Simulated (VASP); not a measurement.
GeS:

```xyz
8
Lattice="10.6787 0.0000 0.0000 0.0000 3.6849 0.0000 0.0000 0.0000 4.3508" Properties=species:S:1:pos:R:3 pbc="T T T"
Ge    1.3343    0.9212    0.5788
Ge    4.0050    2.7637    2.7542
Ge    6.6737    0.9212    1.5966
Ge    9.3443    2.7637    3.7720
S     9.0672    0.9212    2.1623
S     6.9508    2.7637   -0.0131
S     3.7279    0.9212    4.3639
S     1.6115    2.7637    2.1885
```

```yaml
Program: VASP 6.6.1
Task: relaxation of cell and atoms
Functional: PBE
Dispersion: D4
Potentials_or_basis: VASP PAW PBE potentials, release 64 (Ge_d, S)
Cutoff: 500 eV
k_mesh: 2 × 6 × 6
Occupations: fermi-dirac, width 0.02 eV
Spin: no spin polarisation
```

At the start: pressure -1.7 GPa; volume 21.40 Å³/atom.

Q: How do energy, volume and symmetry change on relaxing?

A: Over 26 steps the energy falls by 8.5 meV/atom and the volume is 20.02 Å³/atom (-6.4 %); space group Pnma (No. 62, to 0.1 Å) before and after.

Step by step:
| step | energy change (eV) | largest force (eV/Å) | pressure (GPa) | volume (Å³) |
| --- | --- | --- | --- | --- |
| 1 | 0.0000 | 0.0143 | -1.66 | 171.20 |
| 2 | -0.0290 | 0.2339 | 0.04 | 165.77 |
| 3 | -0.0290 | 0.2298 | 0.01 | 165.86 |
| 4 | -0.0415 | 0.1722 | 0.01 | 164.55 |
| 5 | -0.0551 | 0.0670 | 0.19 | 160.91 |
| 6 | -0.0626 | 0.0587 | -0.14 | 160.83 |
| 7 | -0.0642 | 0.0729 | -0.36 | 160.77 |
| 8 | -0.0642 | 0.0548 | 0.57 | 158.87 |
| 9 | -0.0664 | 0.0251 | 0.11 | 159.81 |
| 10 | -0.0668 | 0.0180 | -0.02 | 160.16 |
| 11 | -0.0668 | 0.0167 | -0.04 | 160.23 |
| 12 | -0.0669 | 0.0203 | 0.03 | 160.17 |
| 13 | -0.0670 | 0.0252 | 0.08 | 160.14 |
| 14 | -0.0670 | 0.0236 | 0.03 | 160.21 |
| 15 | -0.0672 | 0.0192 | -0.01 | 160.40 |
| 16 | -0.0672 | 0.0108 | -0.12 | 160.78 |
| 17 | -0.0673 | 0.0151 | -0.07 | 160.58 |
| 18 | -0.0674 | 0.0130 | -0.03 | 160.49 |
| 19 | -0.0674 | 0.0205 | 0.03 | 160.37 |
| 20 | -0.0676 | 0.0160 | -0.03 | 160.39 |
| 21 | -0.0676 | 0.0144 | -0.04 | 160.41 |
| 22 | -0.0676 | 0.0148 | -0.10 | 160.44 |
| 23 | -0.0676 | 0.0142 | -0.06 | 160.43 |
| 24 | -0.0677 | 0.0082 | -0.02 | 160.31 |
| 25 | -0.0678 | 0.0019 | 0.05 | 160.12 |
| 26 | -0.0678 | 0.0037 | 0.01 | 160.19 |

Final structure:
```xyz
8
Lattice="10.3950 0.0000 0.0000 0.0000 3.6678 0.0000 0.0000 0.0000 4.2015" Properties=species:S:1:pos:R:3 pbc="T T T"
Ge    1.2548    0.9170    0.5074
Ge    3.9427    2.7509    2.6082
Ge    6.4523    0.9170    1.5933
Ge    9.1402    2.7509    3.6941
S     8.8509    0.9170    2.0919
S     6.7416    2.7509    4.1927
S     3.6534    0.9170    0.0089
S     1.5441    2.7509    2.1096
```

Cost: the PBE+D4 cell relaxation behind this (8 atoms in its input) took 1.7 h (wall time) on one MPI rank of AMD EPYC 9755. Launch command: `mpirun -np 1 vasp_std > vasp.out`. The host was shared with other jobs.
